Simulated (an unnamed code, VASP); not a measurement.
## BeH2 in VASP and in the unnamed code

The input INCAR:

```
PREC     = Accurate       # precision mode
ENCUT    = 520            # plane-wave cutoff, eV
EDIFF    = 1E-7           # SCF threshold, eV
ISMEAR   = 0              # smearing method
SIGMA    = 0.1            # smearing width, eV
LREAL    = Auto         
LASPH    = True           # aspherical terms in the spheres
NELM     = 80             # most SCF steps
ALGO     = Normal         # electronic algorithm
ISIF     = 2              # what is computed and relaxed
LWAVE    = False          # write WAVECAR
LCHARG   = False          # write CHGCAR
GGA      = PE             # functional
NBANDS   = 34             # bands
```

Contents of KPOINTS:

```
regular mesh
0
Gamma
  4 4 4
```

File POSCAR:

```
BeH2
1.0
    6.4846970300      0.0000000000      0.0000000000
    0.0000000000      6.4846970300      0.0000000000
    0.0000000000      0.0000000000      4.3796957700
Be H
8 16
Direct
    0.3138119800      0.9311950100      0.5000000000
    0.6861880200      0.9311950100      0.0000000000
    0.6861880200      0.0688049900      0.5000000000
    0.9311950100      0.6861880200      0.0000000000
    0.9311950100      0.3138119800      0.5000000000
    0.3138119800      0.0688049900      0.0000000000
    0.0688049900      0.3138119800      0.0000000000
    0.0688049900      0.6861880200      0.5000000000
    0.5000000000      0.0000000000      0.4822043500
    0.2883928500      0.9563611400      0.2781952300
    0.2883928500      0.0436388600      0.7781952300
    0.2058580400      0.7941419600      0.5189235900
    0.7116071500      0.9563611400      0.7781952300
    0.7116071500      0.0436388600      0.2781952300
    0.7941419600      0.7941419600      0.0189235900
    0.5000000000      0.0000000000      0.9822043500
    0.7941419600      0.2058580400      0.5189235900
    0.0000000000      0.5000000000      0.9822043500
    0.9563611400      0.7116071500      0.7781952300
    0.0436388600      0.7116071500      0.2781952300
    0.9563611400      0.2883928500      0.2781952300
    0.0436388600      0.2883928500      0.7781952300
    0.0000000000      0.5000000000      0.4822043500
    0.2058580400      0.2058580400      0.0189235900
```

Input for the unnamed code:

```yaml
crystal:
  lattice:
    - [6.48469703, 0.0, 0.0]
    - [0.0, 6.48469703, 0.0]
    - [0.0, 0.0, 4.37969577]
  atoms:
    - { symbol: Be, position: [0.31381198, 0.93119501, 0.5] }
    - { symbol: Be, position: [0.68618802, 0.93119501, 0.0] }
    - { symbol: Be, position: [0.68618802, 0.06880499, 0.5] }
    - { symbol: Be, position: [0.93119501, 0.68618802, 0.0] }
    - { symbol: Be, position: [0.93119501, 0.31381198, 0.5] }
    - { symbol: Be, position: [0.31381198, 0.06880499, 0.0] }
    - { symbol: Be, position: [0.06880499, 0.31381198, 0.0] }
    - { symbol: Be, position: [0.06880499, 0.68618802, 0.5] }
    - { symbol: H, position: [0.5, 0.0, 0.48220435] }
    - { symbol: H, position: [0.28839285, 0.95636114, 0.27819523] }
    - { symbol: H, position: [0.28839285, 0.04363886, 0.77819523] }
    - { symbol: H, position: [0.20585804, 0.79414196, 0.51892359] }
    - { symbol: H, position: [0.71160715, 0.95636114, 0.77819523] }
    - { symbol: H, position: [0.71160715, 0.04363886, 0.27819523] }
    - { symbol: H, position: [0.79414196, 0.79414196, 0.01892359] }
    - { symbol: H, position: [0.5, 0.0, 0.98220435] }
    - { symbol: H, position: [0.79414196, 0.20585804, 0.51892359] }
    - { symbol: H, position: [0.0, 0.5, 0.98220435] }
    - { symbol: H, position: [0.95636114, 0.71160715, 0.77819523] }
    - { symbol: H, position: [0.04363886, 0.71160715, 0.27819523] }
    - { symbol: H, position: [0.95636114, 0.28839285, 0.27819523] }
    - { symbol: H, position: [0.04363886, 0.28839285, 0.77819523] }
    - { symbol: H, position: [0.0, 0.5, 0.48220435] }
    - { symbol: H, position: [0.20585804, 0.20585804, 0.01892359] }
basis:
  ecutwfc: 420
kpoints:
  mp_grid: { grid: [4, 4, 4] }
hamiltonian:
  xc: pbe
scf:
  occupations: { method: gaussian, width: 0.1 }
  lower_state_search: "off"
output:
  forces: true
  stress: true
  eigenvalues: true
```

Alike in both runs: task single point; functional PBE; k mesh 4 × 4 × 4; occupations gaussian, width 0.1 eV; no spin polarisation.

```csv
,VASP,unnamed code
version,VASP 6.6.1,unnamed code
potentials or method,"VASP PAW PBE potentials, release 64 (Be, H), cutoff 520 eV","scalar-relativistic, plane waves, PAW"
valence electrons in the cell,32,32
```

```csv
,VASP,unnamed code,unnamed code less VASP
gap on the k mesh at the Fermi level (eV),1.67,1.67,+0.002
least direct gap on the mesh (eV),1.78,1.79,+0.007
rms of the force components (eV/Å),5.095,5.159,+0.0639
```

Atom by atom the forces differ by 0.066 eV/Å (rms over components). With one functional, cell and mesh, what is left measures potentials, basis and numerics.

Run times:

|  | VASP | unnamed code |
| --- | --- | --- |
| wall time | not given | 5 s |
| run on | 1 core | 1 thread |
| processor | Intel Xeon Platinum 8488C (Sapphire Rapids) | Intel Xeon Platinum 8581C (Emerald Rapids) |
| launch command | `mpirun -np 1 vasp_std > vasp.out` | `dft run input.yaml --threads 1 --pin off --max-ram 2560MiB --backend cpu --events-out ev --progress --plain --runs-dir out` |

Each time is that of a single run on a shared host, so it is rough. A run may also have computed things that aren't shown. The unnamed code was a development build.
